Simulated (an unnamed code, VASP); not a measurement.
**Two plane-wave programs on SnO**

```
Sn O
1.0
    -3.80200    0.00000    0.00000
     0.00000   -3.80200    0.00000
     0.00000    0.00000   11.17200
Sn O
4 4
Direct
  0.00000 0.50000 0.75254
  0.00000 0.50000 0.31967
  0.50000 0.00000 0.11319
  0.50000 0.00000 0.54606
  0.00000 0.00000 0.64930
  0.00000 0.00000 0.21643
  0.50000 0.50000 0.64930
  0.50000 0.50000 0.21643
```

Alike in both runs: task single point; functional PBE; k mesh 12 × 12 × 5; occupations gaussian, width 0.15 eV; no spin polarisation.

|  | VASP | unnamed code |
| --- | --- | --- |
| version | VASP 6.6.1 | unnamed code |
| potentials or method | VASP PAW PBE potentials, release 64 (Sn_d, O) | scalar-relativistic, plane waves, PAW |
| plane-wave cutoff (eV) | 520 | 420 |
| valence electrons in the cell | 80 | 80 |

|  | VASP | unnamed code | unnamed code less VASP |
| --- | --- | --- | --- |
| gap on the k mesh at the Fermi level (eV) | 0.81 | 0.81 | -0.005 |
| least direct gap on the mesh (eV) | 1.79 | 1.83 | +0.042 |
| pressure (GPa) | 3.6 | 3.4 | -0.21 |
| traceless stress, the component that is largest in VASP (GPa) | -0.68 | -0.72 | -0.032 |
| rms of the force components (eV/Å) | 0.255 | 0.219 | -0.0363 |

Atom by atom the forces differ by 0.037 eV/Å (rms over components).

Run times:

|  | VASP | unnamed code |
| --- | --- | --- |
| wall time | not given | 8.7 s |
| run on | 1 core | 2 threads |
| processor | Intel Xeon 8259CL | Intel Xeon 6975P-C (Granite Rapids) |
| launch command | `mpirun -np 1 vasp_std > vasp.out` | `dft run input.yaml --threads 2 --pin off --max-ram 5120MiB --backend cpu --events-out ev --progress --plain --runs-dir out` |

Each time is that of a single run on a shared host, so it is rough. A time includes anything else that the run computed. The unnamed code was a development build. These times show the scale of the cost.
